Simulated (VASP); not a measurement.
Here is a VASP 6.6.1 calculation.

The input INCAR:

```
ALGO = Normal ; EDIFF = 1E-7
ENCUT = 520 ; GGA = PS
ISIF = 2 ; ISMEAR = -1
ISPIN = 2 ; LASPH = T
LCHARG = F ; LORBIT = 11
LREAL = Auto ; LWAVE = F
MAGMOM = 0 0 0 0 0 0 0 0 0.06 0 0 0 0 0 0 0 0.18 0 0 0 0 0 0 0 0 0 0 0 0 0 0 0 0 ; NBANDS = 92
NELM = 150 ; PREC = Accurate
SIGMA = 0.05
```

KPOINTS

```
k-points
0
Gamma
  1 1 1
```

POSCAR

```
B17N16
1.0
   10.0400000000      0.0000000000      0.0000000000
   -5.0200000000      8.6948950000      0.0000000000
    0.0000000000      0.0000000000     11.0000000000
B N
17 16
Direct
    0.0001799652      0.0024137152      0.0866670909
    0.0004195778      0.2525662472      0.0844201818
   -0.0003263828      0.5021386687      0.0861951818
   -0.0007790028      0.7520384087      0.0890711818
    0.2502575536      0.0033734737      0.0901883636
    0.2502509550      0.2525529060      0.0873686364
    0.2499221640      0.5021660411      0.0885185455
    0.2465718341      0.7502621941      0.0947377273
    0.5047751991      0.0093085655      0.1124281818
    0.5000659534      0.2533105920      0.0903000909
    0.5002959636      0.5024730028      0.0893292727
    0.5009858946      0.7512393192      0.0963810909
    0.7511128593      0.0037255194      0.0887938182
    0.7512158341      0.2530709111      0.0871959091
    0.7499165115      0.5021708715      0.0896805455
    0.7500377418      0.7523181131      0.0903227273
    0.4255087734      0.9154669493      0.2569206364
    0.1665832931      0.0858382994      0.0871246364
    0.1670871143      0.3359702446      0.0863277273
    0.1662722540      0.5852672171      0.0881135455
    0.1661215304      0.8355506306      0.0910897273
    0.4159468812      0.0875057146      0.0909044545
    0.4168329428      0.3364885947      0.0885786364
    0.4168333646      0.5860159323      0.0903357273
    0.4148687989      0.8344630959      0.1066850909
    0.6700913316      0.0878302728      0.0894462727
    0.6669543111      0.3359912914      0.0908111818
    0.6667708407      0.5859100081      0.0900608182
    0.6664900018      0.8359728323      0.0933471818
    0.9174347470      0.0858748726      0.0845994545
    0.9175953668      0.3363142396      0.0838052727
    0.9165728109      0.5857059803      0.0881454545
    0.9163862066      0.8355823733      0.0884693636
```

Potentials or basis: VASP PAW PBE potentials, release 64 (B, N).

Run with:

```bash
$ cat potpaw_PBE.64/B/POTCAR potpaw_PBE.64/N/POTCAR > POTCAR
$ mpirun -np 1 vasp_gam > vasp.out
```

(1) Estimate the band gap on the k mesh.

(2) Estimate the net moment.

(3) What does it give for the site moments?

(4) Predict the largest force.

Answers

(1) 1.04 eV.

(2) 1.00 μB per cell.

(3) B +0.00, -0.00, +0.11, +0.01, +0.30 (each value once); N -0.00, +0.00, +0.02, +0.03, +0.01 (each value once) μB.

(4) 0.480 eV/Å.

Caveat: the k points lie up to 0.72 Å⁻¹ apart; the PAW data sets were made with another functional, which shifts forces and pressure a little.

Time and hardware: the PBEsol single point behind this (33 atoms in its input) took 7.1 min of wall time on one MPI rank of AMD EPYC 9R45 (Zen 5). The host was shared with other jobs, which can slow a run.
